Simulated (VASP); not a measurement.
# MgO: vibrations by perturbation theory with RPBE

MgO:

```xyz
2
Lattice="0.0000 2.1494 2.1494 2.1494 0.0000 2.1494 2.1494 2.1494 0.0000" Properties=species:S:1:pos:R:3 pbc="T T T"
Mg    0.0000    0.0000    0.0000
O     2.1494    2.1494    2.1494
```

```json
{"Program": "VASP 6.6.1", "Task": "vibrations by perturbation theory", "Functional": "RPBE", "Potentials or basis": "VASP PAW PBE potentials, release 64 (Mg, O)", "Cutoff": "600 eV", "k mesh": "8 × 8 × 8", "Occupations": "gaussian, width 0.01 eV", "Spin": "no spin polarisation", "Dipole correction": "no", "Further INCAR settings": "ALGO = Normal; EDIFF = 1e-08; IBRION = 8; NSW = 1"}
```

- Electronic dielectric tensor (diagonal): 3.20
- Born charges (mean of the diagonal): Mg +2.00; O -2.00 e
- Highest phonon frequency at Γ, LO-TO splitting left out: 346 cm⁻¹

Phonon frequencies in cm⁻¹ (negative: imaginary):
```tsv
q point	frequencies
(0.000, 0.000, 0.000)	0 0 0 346 346 346
```

Electronic dielectric tensor:
```
3.20 0.00 0.00
0.00 3.20 0.00
0.00 0.00 3.20
```

Born effective charge tensors (e):
atom 1, Mg
```
2.00 0.00 0.00
0.00 2.00 0.00
0.00 0.00 2.00
```
atom 2, O
```
-2.00  0.00  0.00
 0.00 -2.00  0.00
 0.00  0.00 -2.00
```

Wall time 92 s on 1 thread of Intel(R) Xeon(R) Processor (Emerald Rapids) (shared host), peak memory 0.18 GiB.

Caveat: the cell stands under pressure or tension, which shifts response properties.
